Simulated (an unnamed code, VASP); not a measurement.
**CO2: VASP beside the unnamed code**

The input INCAR:

```
SYSTEM = CO2
PREC = Accurate ; ENCUT = 520
EDIFF = 1E-6 ; ISMEAR = 0
SIGMA = 0.05 ; LREAL = .FALSE.
LASPH = .TRUE. ; NELM = 80
ALGO = Normal ; ISIF = 2
LWAVE = .FALSE. ; LCHARG = .FALSE.
GGA = PS ; NBANDS = 44
```

File KPOINTS:

```
Automatic mesh
0
G
  4 4 4
  0 0 0
```

Contents of POSCAR:

```
CO2
1.0
    5.1619422692      0.0000000000      0.0000000000
    0.0000000000      5.7999351339      0.0000000000
    0.0000000000      0.0000000000      6.6699254040
C O
4 8
Direct
    0.0000000000      0.0000000000      0.0000000000
    0.5000000000      0.0000000000      0.5000000000
    0.5000000000      0.5000000000      0.0000000000
    0.0000000000      0.5000000000      0.5000000000
    0.1161576883      0.1161576883      0.1161576883
    0.3838423117      0.8838423117      0.6161576883
    0.6161576883      0.3838423117      0.8838423117
    0.8838423117      0.6161576883      0.3838423117
    0.8838423117      0.8838423117      0.8838423117
    0.6161576883      0.1161576883      0.3838423117
    0.3838423117      0.6161576883      0.1161576883
    0.1161576883      0.3838423117      0.6161576883
```

Input for the unnamed code:

```yaml
crystal:
  lattice:
    - [5.1619422692, 0.0, 0.0]
    - [0.0, 5.7999351339, 0.0]
    - [0.0, 0.0, 6.669925404]
  atoms:
    - { symbol: C, position: [0.0, 0.0, 0.0] }
    - { symbol: C, position: [0.5, 0.0, 0.5] }
    - { symbol: C, position: [0.5, 0.5, 0.0] }
    - { symbol: C, position: [0.0, 0.5, 0.5] }
    - { symbol: O, position: [0.1161576883, 0.1161576883, 0.1161576883] }
    - { symbol: O, position: [0.3838423117, 0.8838423117, 0.6161576883] }
    - { symbol: O, position: [0.6161576883, 0.3838423117, 0.8838423117] }
    - { symbol: O, position: [0.8838423117, 0.6161576883, 0.3838423117] }
    - { symbol: O, position: [0.8838423117, 0.8838423117, 0.8838423117] }
    - { symbol: O, position: [0.6161576883, 0.1161576883, 0.3838423117] }
    - { symbol: O, position: [0.3838423117, 0.6161576883, 0.1161576883] }
    - { symbol: O, position: [0.1161576883, 0.3838423117, 0.6161576883] }
basis:
  ecutwfc: 520.0
kpoints:
  mp_grid: { grid: [4, 4, 4] }
hamiltonian:
  xc: pbesol
scf:
  occupations: { method: gaussian, width: 0.05 }
output:
  forces: true
  stress: true
  eigenvalues: true
```

Change from the starting cell: normal strain along x -0.1100, normal strain along z +0.1500.

Alike in both runs: task single point; functional PBEsol; k mesh 4 × 4 × 4; occupations gaussian, width 0.05 eV; no spin polarisation.

|  | VASP | unnamed code |
| --- | --- | --- |
| version | VASP 6.6.1 | unnamed code |
| potentials or method | VASP PAW PBE potentials, release 64 (C, O) | scalar-relativistic, plane waves, PAW |
| plane-wave cutoff (eV) | 520 | 520 |
| valence electrons in the cell | 64 | 64 |

```tsv
	VASP	unnamed code	unnamed code less VASP
gap on the k mesh at the Fermi level (eV)	6.33	6.36	+0.023
least direct gap on the mesh (eV)	6.33	6.36	+0.023
pressure (GPa)	-3.9	-5.2	-1.31
traceless stress, the component that is largest in VASP (GPa)	-1.49	-1.90	-0.410
rms of the force components (eV/Å)	0.719	1.007	+0.2884
```

VASP's potentials were made for PBE, not for PBEsol. Atom by atom the forces differ by 0.289 eV/Å (rms over components).

Noted on VASP's run: the standard files for N, O and F lose accuracy on very short bonds.

How long it took:

|  | VASP | unnamed code |
| --- | --- | --- |
| wall time | not given | 17 s |
| run on | 1 core | 2 threads |
| processor | Intel Xeon 6975P-C (Granite Rapids) | Arm Neoverse N1 |
| launch command | `mpirun -np 1 vasp_std > vasp.out` | `dft run input.yaml --threads 2 --pin off --max-ram 4096MiB --backend cpu --events-out ev --progress --plain --runs-dir out` |

Each time is that of a single run on a host shared with other jobs, which can slow it. A run may also have computed things that aren't shown. The unnamed code was a development build. These times show the scale of the cost.
